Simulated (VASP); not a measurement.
# Ag2Ge2Ir (I4/mmm) in VASP: single point with PBE

Aim: the single point of Ag2Ge2Ir with PBE.

Program: VASP 6.6.1. These are calculated values, not measurements. Logs are shortened: lines on timing, memory, paths and dates and some standing lists are left out, and cuts for length are marked.

## Step 1: The cell of the first run

Symmetry: I4/mmm, No. 139, tetragonal system. The conventional cell has a = 4.033 Å, b = 4.033 Å, c = 10.171 Å, α = 90.00°, β = 90.00°, γ = 90.00°. Within 4.1 Å of Ir (site symmetry 4/mmm) lie 10 Ge at 3.11 to 3.84 Å and 8 Ag at 3.25 Å and 4 Ir at 4.03 Å. Ag (site symmetry -4m2) has 4 Ge at 2.40 Å and 4 Ag at 2.85 Å and 4 Ir at 3.25 Å within 3.3 Å. Ge (site symmetry 4mm) has 4 Ag at 2.40 Å and 1 Ge at 2.48 Å and 4 Ir at 3.11 Å within 3.2 Å.

## Step 2: Single point, PBE

Input file POSCAR:

```
Ag2Ge2Ir
1.0
    0.0000000000      4.0330670000      0.0000000000
    4.0330670000      0.0000000000      0.0000000000
    2.0165340000      2.0165340000     -5.0853790000
Ir Ag Ge
1 2 2
Direct
    0.0000000000      0.0000000000      0.0000000000
    0.7500000000      0.2500000000      0.5000000000
    0.2500000000      0.7500000000      0.5000000000
    0.3780000000      0.3780000000      0.2440000000
    0.6220000000      0.6220000000      0.7560000000
```

Input file INCAR.step1:

```
PREC     = Accurate       # precision mode
ENCUT    = 520            # plane-wave cutoff, eV
EDIFF    = 1E-6           # SCF threshold, eV
ISMEAR   = -1             # smearing method
SIGMA    = 0.1            # smearing width, eV
LREAL    = False          # projectors in reciprocal space
LASPH    = True           # aspherical terms in the spheres
NELM     = 100            # most SCF steps
ALGO     = Normal         # electronic algorithm
ISIF     = 2              # what is computed and relaxed
LWAVE    = False          # write WAVECAR
LCHARG   = True           # write CHGCAR
LMAXMIX  = 4              # l up to which the mixer works
GGA      = PE             # functional
NBANDS   = 38             # bands
```

Input file KPOINTS.step1:

```
Automatic mesh
0
Gamma
  9 9 9
```

Input file INCAR.step2:

```
PREC     = Accurate       # precision mode
ENCUT    = 520            # plane-wave cutoff, eV
EDIFF    = 1E-6           # SCF threshold, eV
ISMEAR   = -5             # smearing method
SIGMA    = 0.1            # smearing width, eV
LREAL    = False          # projectors in reciprocal space
LASPH    = True           # aspherical terms in the spheres
NELM     = 100            # most SCF steps
ALGO     = Normal         # electronic algorithm
ISIF     = 2              # what is computed and relaxed
LWAVE    = False          # write WAVECAR
LCHARG   = False          # write CHGCAR
LMAXMIX  = 4              # l up to which the mixer works
GGA      = PE             # functional
LORBIT   = 11             # projections on sites
NBANDS   = 38             # bands
NEDOS    = 1001           # points of the DOS
ICHARG   = 11             # starting density
```

Input file KPOINTS.step2:

```
Automatic mesh
0
Gamma
  14 14 14
```

Potentials or basis: VASP PAW PBE potentials, release 64 (Ir, Ag, Ge_d).

Run with:

```bash
$ cat potpaw_PBE.64/Ir/POTCAR potpaw_PBE.64/Ag/POTCAR potpaw_PBE.64/Ge_d/POTCAR > POTCAR
$ cp INCAR.step1 INCAR
$ cp KPOINTS.step1 KPOINTS
$ mpirun -np 1 vasp_std > vasp.out
$ cp INCAR.step2 INCAR
$ cp KPOINTS.step2 KPOINTS
$ mpirun -np 1 vasp_std > vasp.out
```

OUTCAR:

```text
PREC = Accurate
   ENCUT = 520
   EDIFF = 1E-6
   ISMEAR = -5
   LREAL = False
   LASPH = True
   NELM = 100
   ISIF = 2
   GGA = PE
   LORBIT = 11
   ICHARG = 11

 ion  position               nearest neighbor table
   1  0.000  0.000  0.000-   5 3.11   4 3.11   5 3.11   4 3.11   4 3.11   5 3.11   5 3.11   4 3.11
                             2 3.25   3 3.25   3 3.25   2 3.25   3 3.25   2 3.25   3 3.25   2 3.25
   2  0.750  0.250  0.500-   4 2.40   5 2.40   5 2.40   4 2.40   3 2.85   3 2.85   3 2.85   3 2.85
                             1 3.25   1 3.25   1 3.25   1 3.25
   3  0.250  0.750  0.500-   4 2.40   5 2.40   5 2.40   4 2.40   2 2.85   2 2.85   2 2.85   2 2.85
                             1 3.25   1 3.25   1 3.25   1 3.25
   4  0.378  0.378  0.244-   3 2.40   2 2.40   2 2.40   3 2.40   5 2.48   1 3.11   1 3.11   1 3.11
                             1 3.11
   5  0.622  0.622  0.756-   3 2.40   2 2.40   2 2.40   3 2.40   4 2.48   1 3.11   1 3.11   1 3.11
                             1 3.11

  LATTYP: Found a body centered tetragonal cell.
 ALAT       =     4.0330670000
 C/A-ratio  =     2.5218420621

  Lattice vectors:

 A1 = (  -2.0165340000,   2.0165330000,   5.0853790000)
 A2 = (   2.0165330000,  -2.0165340000,   5.0853790000)
 A3 = (   2.0165340000,   2.0165340000,  -5.0853790000)

Analysis of symmetry for initial positions (statically):
=====================================================================
 Subroutine PRICEL returns:
 Original cell was already a primitive cell.

 Routine SETGRP: Setting up the symmetry group for a
 body centered tetragonal supercell.

 Subroutine GETGRP returns: Found 16 space group operations
 (whereof 16 operations were pure point group operations)
 out of a pool of 16 trial point group operations.

The static configuration has the point symmetry D_4h.

Analysis of symmetry for dynamics (positions and initial velocities):
=====================================================================
 Subroutine PRICEL returns:
 Original cell was already a primitive cell.

 Routine SETGRP: Setting up the symmetry group for a
 body centered tetragonal supercell.

 Subroutine GETGRP returns: Found 16 space group operations
 (whereof 16 operations were pure point group operations)
 out of a pool of 16 trial point group operations.

The dynamic configuration has the point symmetry D_4h.

 Subroutine INISYM returns: Found 16 space group operations
 (whereof 16 operations are pure point group operations),
 and found     1 'primitive' translations

----------------------------------------------------------------------------------------

                                     Primitive cell

  volume of cell :      82.7169

  direct lattice vectors                    reciprocal lattice vectors
     0.000000000  4.033067000  0.000000000     0.000000000  0.247950257  0.098321113
     4.033067000  0.000000000  0.000000000     0.247950257  0.000000000  0.098321113
     2.016534000  2.016534000 -5.085379000     0.000000000  0.000000000 -0.196642178

  length of vectors
     4.033067000  4.033067000  5.830428657     0.266732771  0.266732771  0.196642178

  position of ions in fractional coordinates (direct lattice)
     0.000000000  0.000000000  0.000000000
     0.750000000  0.250000000  0.500000000
     0.250000000  0.750000000  0.500000000
     0.378000000  0.378000000  0.244000000
     0.622000000  0.622000000  0.756000000

  ion indices of the primitive-cell ions
   primitive index   ion index
                 1           1
                 2           2
                 3           3
                 4           4
                 5           5

----------------------------------------------------------------------------------------

 KPOINTS: Automatic mesh

Automatic generation of k-mesh.
 Grid dimensions read from file:
 generate k-points for:   14   14   14

 Generating k-lattice:

  Cartesian coordinates                     Fractional coordinates (reciprocal lattice)
     0.000000000  0.017710733  0.007022937     0.071428571  0.000000000  0.000000000
     0.017710733  0.000000000  0.007022937     0.000000000  0.071428571  0.000000000
     0.000000000  0.000000000 -0.014045870     0.000000000  0.000000000  0.071428571

  Length of vectors
     0.019052341  0.019052341  0.014045870

  Shift w.r.t. Gamma in fractional coordinates (k-lattice)
     0.000000000  0.000000000  0.000000000

 TETIRR: Found   7833 inequivalent tetrahedra from    16464

 Subroutine IBZKPT returns following result:
 ===========================================

 Found    244 irreducible k-points:

 Following reciprocal coordinates:
            Coordinates               Weight
  0.000000  0.000000  0.000000      1.000000
  0.071429  0.000000  0.000000      8.000000
  0.142857  0.000000  0.000000      8.000000
  0.214286  0.000000  0.000000      8.000000
  0.285714  0.000000  0.000000      8.000000
  0.357143  0.000000  0.000000      8.000000
[... 16 lines left out ...]
  0.214286  0.142857  0.000000     16.000000
  0.285714  0.142857  0.000000     16.000000
 [... further k-points ...]
   k-points           NKPTS =    244   k-points in BZ     NKDIM =    244   number of bands    NBANDS=     38
   number of dos      NEDOS =   1001   number of ions     NIONS =      5
   total plane-waves  NPLWV =  43200
   dimension x,y,z NGX =    30 NGY =   30 NGZ =   48
   dimension x,y,z NGXF=    60 NGYF=   60 NGZF=   96
   ions per type =               1   2   2
   NGX,Y,Z   is equivalent  to a cutoff of  12.37, 12.37, 13.69 a.u.
   NGXF,Y,Z  is equivalent  to a cutoff of  24.73, 24.73, 27.37 a.u.
 SYSTEM =  unknown system
   PREC   = accura    normal or accurate (medium, high low for compatibility)
   ISTART =      0    job   : 0-new  1-cont  2-samecut
   ICHARG =     11    charge: 1-file 2-atom 10-const
   ISPIN  =      1    spin polarized calculation?
   LNONCOLLINEAR =      F non collinear calculations
   LSORBIT =      F    spin-orbit coupling
   LASPH  =      T    aspherical Exc in radial PAW
   ENCUT  =  520.0 eV  38.22 Ry    6.18 a.u.   7.50  7.50 10.84*2*pi/ulx,y,z
   NELM   =    100;   NELMIN=  2; NELMDL=  0     # of ELM steps
   EDIFF  = 0.1E-05   stopping-criterion for ELM
   LREAL  =      F    real-space projection
   EDIFFG = 0.1E-04   stopping-criterion for IOM
   NSW    =      0    number of steps for IOM
   IBRION =     -1    ionic relax: 0-MD 1-quasi-New 2-CG
   NFREE  =      0    steps in history (QN), initial steepest desc. (CG)
   ISIF   =      2    stress and relaxation
   ISYM   =      2    0-nonsym 1-usesym 2-fastsym
   POTIM  = 0.5000    time-step for ionic-motion
   TEBEG  =    0.0;   TEEND  =   0.0 temperature during run
   PSTRESS=    0.0 pullay stress
   NELECT =      59.0000    total number of electrons
   NUPDOWN=      -1.0000    fix difference up-down
   EMIN   =  10.00;   EMAX   =-10.00  energy-range for DOS
   EFERMI =   0.00;   METHOD = LEGACY
   ISMEAR =    -5;   SIGMA  =   0.10  broadening in eV -4-tet -1-fermi 0-gaus
   EFERMI_NEDOS =   21; number of points for ismear=-14 and -15
   IALGO  =     38    algorithm
   IMIX   =      4    mixing-type and parameters
     AMIX     =   0.40;   BMIX     =  1.00
     AMIX_MAG =   1.60;   BMIX_MAG =  1.00
  volume/ion in A,a.u.               =      16.54       111.64
  Fermi-wavevector in a.u.,A,eV,Ry     =   1.462719  2.764137 29.110284  2.139546
  Thomas-Fermi vector in A             =   2.578899
   LORBIT       =     11    0 simple, 1 ext, 2 COOP (PROOUT), +10 PAW based schemes
   GGA     = PE    functional components
   LHFCALC =     F    Hartree Fock is set to
   AEXX    =    0.0000 exact exchange contribution
   IVDW    =     0    specifies the selected vdW correction
   LEPSILON=     F    determine dielectric tensor
   LRPA    =     F    only Hartree local field effects (RPA)
 non-spin polarized calculation
 Fermi weights with tetrahedron method with Bloechl corrections
  energy-cutoff  :      520.00
  volume of cell :       82.72
 maximum number of plane-waves:      2274
 NGX is ok and might be reduce to    30

 number of electron      59.0000016 magnetization

 Free energy of the ion-electron system (eV)
  ---------------------------------------------------
  ext. energy  EPLUGINS =         0.00000000
  ---------------------------------------------------
  free energy    TOTEN  =       -18.40760472 eV

  energy without entropy =      -18.40760472  energy(sigma->0) =      -18.40760472

 E-fermi :   8.7081     XC(G=0): -12.2732

 val. band max:        8.7426388329   @ k =   0.4286   0.4286   0.0714
 cond. band min:       8.6429307080   @ k =  -0.0714  -0.0714   0.1429
 fundamental gap:     -0.0997081250
 Fermi energy:         8.7080751083

 k-point     1 :       0.0000    0.0000    0.0000
  band No.  band energies     occupation
      1     -16.5763      2.00000
      2     -16.5214      2.00000
      3     -16.5214      2.00000
      4     -16.5028      2.00000
      5     -16.4971      2.00000
      6     -16.4768      2.00000
[... 30 lines left out ...]
     37      16.8592      0.00000
     38      16.8813      0.00000

 k-point     2 :       0.0714    0.0000    0.0000
  band No.  band energies     occupation
      1     -16.5763      2.00000
      2     -16.5218      2.00000
      3     -16.5215      2.00000
      4     -16.5028      2.00000
      5     -16.4968      2.00000
      6     -16.4766      2.00000
[... 30 lines left out ...]
     37      16.4722      0.00000
     38      16.6995      0.00000
[... 859 lines left out ...]
     37      15.5147      0.00000
     38      16.1396      0.00000

 k-point    24 :       0.2857    0.1429    0.0000
  band No.  band energies     occupation
      1     -16.5756      2.00000
      2     -16.5259      2.00000
      3     -16.5237      2.00000
      4     -16.5028      2.00000
      5     -16.4931      2.00000
      6     -16.4742      2.00000
[... 30 lines left out ...]
     37      16.2166      0.00000
     38      16.4457      0.00000

 [... further k-points ...]

------------------------ aborting loop because EDIFF is reached ----------------------------------------

  FORCE on cell =-STRESS in cart. coord.  units (eV):
  Direction    XX          YY          ZZ          XY          YZ          ZX
  --------------------------------------------------------------------------------------
  -------------------------------------------------------------------------------------
  Total       10.6977511     10.6977511      6.1576549      0.0000000     -0.0000006     -0.0000006
  in kB      207.2091225    207.2091225    119.2701402      0.0000000     -0.0000117     -0.0000117
  external PRESSURE =     177.8961284 kB  Pullay stress =       0.0000000 kB

 VOLUME and BASIS-vectors are now :
 -----------------------------------------------------------------------------
  energy-cutoff  :      520.00
  volume of cell :       82.72
      direct lattice vectors                 reciprocal lattice vectors
     0.000000000  4.033067000  0.000000000     0.000000000  0.247950257  0.098321113
     4.033067000  0.000000000  0.000000000     0.247950257  0.000000000  0.098321113
     2.016534000  2.016534000 -5.085379000     0.000000000  0.000000000 -0.196642178

 POSITION                                       TOTAL-FORCE (eV/Angst)
 -----------------------------------------------------------------------------------
      0.00000      0.00000      0.00000         0.000000     -0.000000      0.000000
      2.01653      4.03307     -2.54269        -0.000000      0.000000      0.000000
      4.03307      2.01653     -2.54269         0.000000     -0.000000      0.000000
      2.01653      2.01653     -1.24083        -0.000000     -0.000000      4.935996
      4.03307      4.03307     -3.84455         0.000000      0.000000     -4.935996
 -----------------------------------------------------------------------------------
    total drift:                                0.000000      0.000000      0.000000

  FREE ENERGIE OF THE ION-ELECTRON SYSTEM (eV)
  ---------------------------------------------------
  free  energy   TOTEN  =       -18.4076047239 eV

  energy  without entropy=      -18.4076047239  energy(sigma->0) =      -18.40760472

 total charge

# of ion       s       p       d       tot
------------------------------------------
    1        0.454   0.207   7.149   7.810
    2        0.500   0.539   9.166  10.205
    3        0.500   0.539   9.166  10.205
    4        1.178   1.190  10.091  12.460
    5        1.178   1.190  10.091  12.460
--------------------------------------------------
tot          3.810   3.665  45.664  53.139
```

It took 5.8 min on 1 thread of Intel Xeon 6975P-C (Granite Rapids), shared host; peak memory 0.75 GiB.

Results:

| Item | Value |
| --- | --- |
| Valence electrons inside the program's atomic spheres | Ir 7.81; Ag 10.21; Ge 12.46 |

Caveat: spin-orbit coupling is left out, which moves the levels of the heavy elements.
